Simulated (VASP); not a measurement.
# WS2 in VASP: a series of runs, part 2 of 2

VASP 6.6.1.

**4. Single point, PBE+D3(BJ)**

This run uses another cell than the first one.

Input file INCAR:

```
PREC = Accurate ; ENCUT = 400
EDIFF = 1E-6 ; ISMEAR = 0
SIGMA = 0.02 ; LREAL = False
LASPH = True ; NELM = 120
ALGO = Normal ; ISIF = 2
LWAVE = False ; LCHARG = False
LDIPOL = True ; IDIPOL = 3
DIPOL = 0.5 0.5 0.500 ; GGA = PE
IVDW = 12 ; NBANDS = 20
GGA_COMPAT = False ; NELMDL = -8
```

Input file KPOINTS:

```
Automatic mesh
0
Gamma
  12 12 1
```

Input file POSCAR:

```
WS2
1.0
    2.9700000000      0.0000000000      0.0000000000
   -1.4850000000      2.5720954492      0.0000000000
    0.0000000000      0.0000000000     32.0000000000
W S
1 2
Direct
    0.0000000000      0.0000000000      0.5000000000
    0.3333333333      0.6666666667      0.5466875000
    0.3333333333      0.6666666667      0.4533125000
```

Potentials or basis: VASP PAW PBE potentials, release 64 (W_sv, S).

The run is started by

```console
$ cat potpaw_PBE.64/W_sv/POTCAR potpaw_PBE.64/S/POTCAR > POTCAR
$ mpirun -np 1 vasp_std > vasp.out
```

OUTCAR:

```text
PREC = Accurate
   ENCUT = 400
   EDIFF = 1E-6
   ISMEAR = 0
   LREAL = False
   LASPH = True
   NELM = 120
   ISIF = 2
   GGA = PE
   IVDW = 12
   NELMDL = -8
 IVDW          = 12

 ion  position               nearest neighbor table
   1  0.000  0.000  0.500-   2 2.27   3 2.27   2 2.27   3 2.27   2 2.27   3 2.27
   2  0.333  0.667  0.547-   1 2.27   1 2.27   1 2.27
   3  0.333  0.667  0.453-   1 2.27   1 2.27   1 2.27

  LATTYP: Found a hexagonal cell.
 ALAT       =     2.9700000000
 C/A-ratio  =    10.7744107744

  Lattice vectors:

 A1 = (   2.9700000000,   0.0000000000,   0.0000000000)
 A2 = (  -1.4850000000,   2.5720954492,   0.0000000000)
 A3 = (   0.0000000000,   0.0000000000,  32.0000000000)

Analysis of symmetry for initial positions (statically):
=====================================================================
 Subroutine PRICEL returns:
 Original cell was already a primitive cell.

 Routine SETGRP: Setting up the symmetry group for a
 hexagonal supercell.

 Subroutine GETGRP returns: Found 12 space group operations
 (whereof 12 operations were pure point group operations)
 out of a pool of 24 trial point group operations.

The static configuration has the point symmetry D_3h.

Analysis of symmetry for dynamics (positions and initial velocities):
=====================================================================
 Subroutine PRICEL returns:
 Original cell was already a primitive cell.

 Routine SETGRP: Setting up the symmetry group for a
 hexagonal supercell.

 Subroutine GETGRP returns: Found 12 space group operations
 (whereof 12 operations were pure point group operations)
 out of a pool of 24 trial point group operations.

The dynamic configuration has the point symmetry D_3h.

 Subroutine INISYM returns: Found 12 space group operations
 (whereof 12 operations are pure point group operations),
 and found     1 'primitive' translations

----------------------------------------------------------------------------------------

                                     Primitive cell

  volume of cell :     244.4520

  direct lattice vectors                    reciprocal lattice vectors
     2.970000000  0.000000000  0.000000000     0.336700337  0.194394030  0.000000000
    -1.485000000  2.572095449  0.000000000     0.000000000  0.388788060  0.000000000
     0.000000000  0.000000000 32.000000000     0.000000000  0.000000000  0.031250000

  length of vectors
     2.970000000  2.970000000 32.000000000     0.388788060  0.388788060  0.031250000

  position of ions in fractional coordinates (direct lattice)
     0.000000000  0.000000000  0.500000000
     0.333333333  0.666666667  0.546687500
     0.333333333  0.666666667  0.453312500

  ion indices of the primitive-cell ions
   primitive index   ion index
                 1           1
                 2           2
                 3           3

----------------------------------------------------------------------------------------

 KPOINTS: Automatic mesh

Automatic generation of k-mesh.
 Grid dimensions read from file:
 generate k-points for:   12   12    1

 Generating k-lattice:
[... 20 lines left out ...]
  0.083333  0.000000  0.000000      6.000000
  0.166667  0.000000  0.000000      6.000000
  0.250000 -0.000000  0.000000      6.000000
  0.333333  0.000000  0.000000      6.000000
  0.416667 -0.000000  0.000000      6.000000
[... 11 lines left out ...]
  0.333333  0.250000  0.000000     12.000000
  0.333333  0.333333  0.000000      2.000000
   k-points           NKPTS =     19   k-points in BZ     NKDIM =     19   number of bands    NBANDS=     20
   number of dos      NEDOS =    301   number of ions     NIONS =      3
   total plane-waves  NPLWV =  84000
   dimension x,y,z NGX =    20 NGY =   20 NGZ =  210
   dimension x,y,z NGXF=    40 NGYF=   40 NGZF=  420
   ions per type =               1   2
   NGX,Y,Z   is equivalent  to a cutoff of  11.20, 11.20, 10.91 a.u.
   NGXF,Y,Z  is equivalent  to a cutoff of  22.39, 22.39, 21.82 a.u.
 SYSTEM =  unknown system
   PREC   = accura    normal or accurate (medium, high low for compatibility)
   ISTART =      0    job   : 0-new  1-cont  2-samecut
   ICHARG =      2    charge: 1-file 2-atom 10-const
   ISPIN  =      1    spin polarized calculation?
   LNONCOLLINEAR =      F non collinear calculations
   LSORBIT =      F    spin-orbit coupling
   LASPH  =      T    aspherical Exc in radial PAW
   ENCUT  =  400.0 eV  29.40 Ry    5.42 a.u.   4.84  4.84 52.18*2*pi/ulx,y,z
   NELM   =    120;   NELMIN=  2; NELMDL= -8     # of ELM steps
   EDIFF  = 0.1E-05   stopping-criterion for ELM
   LREAL  =      F    real-space projection
   EDIFFG = 0.1E-04   stopping-criterion for IOM
   NSW    =      0    number of steps for IOM
   IBRION =     -1    ionic relax: 0-MD 1-quasi-New 2-CG
   NFREE  =      0    steps in history (QN), initial steepest desc. (CG)
   ISIF   =      2    stress and relaxation
   ISYM   =      2    0-nonsym 1-usesym 2-fastsym
   POTIM  = 0.5000    time-step for ionic-motion
   TEBEG  =    0.0;   TEEND  =   0.0 temperature during run
   PSTRESS=    0.0 pullay stress
   NELECT =      26.0000    total number of electrons
   NUPDOWN=      -1.0000    fix difference up-down
   EMIN   =  10.00;   EMAX   =-10.00  energy-range for DOS
   EFERMI =   0.00;   METHOD = LEGACY
   ISMEAR =     0;   SIGMA  =   0.02  broadening in eV -4-tet -1-fermi 0-gaus
   EFERMI_NEDOS =   21; number of points for ismear=-14 and -15
   IALGO  =     38    algorithm
   IMIX   =      4    mixing-type and parameters
     AMIX     =   0.40;   BMIX     =  1.00
     AMIX_MAG =   1.60;   BMIX_MAG =  1.00
  volume/ion in A,a.u.               =      81.48       549.88
  Fermi-wavevector in a.u.,A,eV,Ry     =   0.775654  1.465774  8.185800  0.601639
  Thomas-Fermi vector in A             =   1.877967
   LORBIT       =      0    0 simple, 1 ext, 2 COOP (PROOUT), +10 PAW based schemes
   GGA     = PE    functional components
   LHFCALC =     F    Hartree Fock is set to
   AEXX    =    0.0000 exact exchange contribution
   IVDW    =    12    specifies the selected vdW correction
   LEPSILON=     F    determine dielectric tensor
   LRPA    =     F    only Hartree local field effects (RPA)
 non-spin polarized calculation
 Gauss-broadening in eV      SIGMA  =   0.02
  energy-cutoff  :      400.00
  volume of cell :      244.45
 maximum number of plane-waves:      4485
 NGX is ok and might be reduce to    20
   NGX =  9   NGY =  9   NGZ =105

 dipolmoment           0.000000      0.000000      0.000000 electrons x Angstroem

 number of electron      26.0000003 magnetization

 dipolmoment           0.000000      0.000000     -0.000000 electrons x Angstroem

 Free energy of the ion-electron system (eV)
  ---------------------------------------------------
  ext. energy  EPLUGINS =         0.00000000
  ---------------------------------------------------
  free energy    TOTEN  =       -22.53790929 eV

  energy without entropy =      -22.53790929  energy(sigma->0) =      -22.53790929

 E-fermi :  -2.8183     XC(G=0):  -2.5473

 val. band max:       -2.9820446127   @ k =   0.3333   0.3333   0.0000
 cond. band min:      -0.7135345301   @ k =   0.1667   0.1667   0.0000
 fundamental gap:      2.2685100826
 Fermi energy:        -2.8183240414

 k-point     1 :       0.0000    0.0000    0.0000
  band No.  band energies     occupation
      1     -76.4754      2.00000
      2     -41.0139      2.00000
      3     -40.5758      2.00000
      4     -40.5758      2.00000
      5     -18.9504      2.00000
      6     -16.7269      2.00000
[... 426 lines left out ...]
     19       4.9126      0.00000
     20       6.7345      0.00000

------------------------ aborting loop because EDIFF is reached ----------------------------------------

 vacuum level on the upper side and lower side of the slab       (xc-potential included)        -0.007        -0.007

 Edisp (eV)   -1.07734

 E8    (eV) :    -0.4854

  FORCE on cell =-STRESS in cart. coord.  units (eV):
  Direction    XX          YY          ZZ          XY          YZ          ZX
  --------------------------------------------------------------------------------------
  -------------------------------------------------------------------------------------
  Total      11.75899    11.75899    11.81233    -0.00000     0.00000     0.00000
  in kB      77.07030    77.07030    77.41988    -0.00000     0.00000     0.00000
  external pressure =       77.19 kB  Pullay stress =        0.00 kB

 VOLUME and BASIS-vectors are now :
 -----------------------------------------------------------------------------
  energy-cutoff  :      400.00
  volume of cell :      244.45
      direct lattice vectors                 reciprocal lattice vectors
     2.970000000  0.000000000  0.000000000     0.336700337  0.194394030  0.000000000
    -1.485000000  2.572095449  0.000000000     0.000000000  0.388788060  0.000000000
     0.000000000  0.000000000 32.000000000     0.000000000  0.000000000  0.031250000

 POSITION                                       TOTAL-FORCE (eV/Angst)
 -----------------------------------------------------------------------------------
      0.00000      0.00000     16.00000         0.000000     -0.000000      0.000000
     -0.00000      1.71473     17.49400         0.000000      0.000000      3.963199
     -0.00000      1.71473     14.50600        -0.000000      0.000000     -3.963199
 -----------------------------------------------------------------------------------
    total drift:                               -0.000001      0.000000     -0.000000

  FREE ENERGIE OF THE ION-ELECTRON SYSTEM (eV)
  ---------------------------------------------------
  free  energy   TOTEN  =       -23.6152459994 eV

  energy  without entropy=      -23.6152459994  energy(sigma->0) =      -23.61524600

 vacuum level on the upper side and lower side of the slab         2.673         2.673
```

stdout:

```text
POSCAR found type information on POSCAR W S
 POSCAR found :  2 types and       3 ions
 scaLAPACK will be used
 LDA part: xc-table for (Slater+PW92), standard interpolation
 POSCAR, INCAR and KPOINTS ok, starting setup
 FFT: planning ... GRIDC
 FFT: planning ... GRID_SOFT
 FFT: planning ... GRID
 WAVECAR not read
 entering main loop
```

Run time: 1.7 min. Hardware: 1 thread of Intel Xeon 8481C, shared host; peak memory 0.29 GiB.

What came out:

```yaml
Free_energy: -23.6152 eV
Largest_force: 3.963 eV/Å
Band_gap_on_the_k_mesh: 2.27 eV (least direct gap 2.48 eV)
Dispersion_energy_per_atom: -0.359 eV
```

Forces in eV/Å, atoms in the order of the input:
```
W    0.000  0.000  0.000
S    0.000  0.000  3.963
S    0.000  0.000 -3.963
```

Caveat: spin-orbit coupling is left out, which moves the levels of the heavy elements.

**5. Overview**

| cell | gap on the mesh (eV) | largest force (eV/Å) |
| --- | --- | --- |
| a = 3.286, b = 3.286, c = 32.000 Å, angles 90.0, 90.0, 120.0°, 3 atoms, atomic positions A | 0.80 | 0.80 |
| a = 3.159, b = 3.159, c = 32.000 Å, angles 90.0, 90.0, 120.0°, 3 atoms, atomic positions B | 1.53 | 2.07 |
| a = 2.970, b = 2.970, c = 32.000 Å, angles 90.0, 90.0, 120.0°, 3 atoms, atomic positions A | 2.27 | 3.96 |

Alike in all rows: task single point; level PBE+D3(BJ); potentials or basis VASP PAW PBE potentials, release 64 (W_sv, S); no spin polarisation; k mesh 12 × 12 × 1; cutoff (eV) 400; smearing gaussian 0.02 eV.

Caveats: spin-orbit coupling is left out, which moves the levels of the heavy elements.

Total energies depend on the potentials used, so only differences within one code and one set of settings carry meaning.
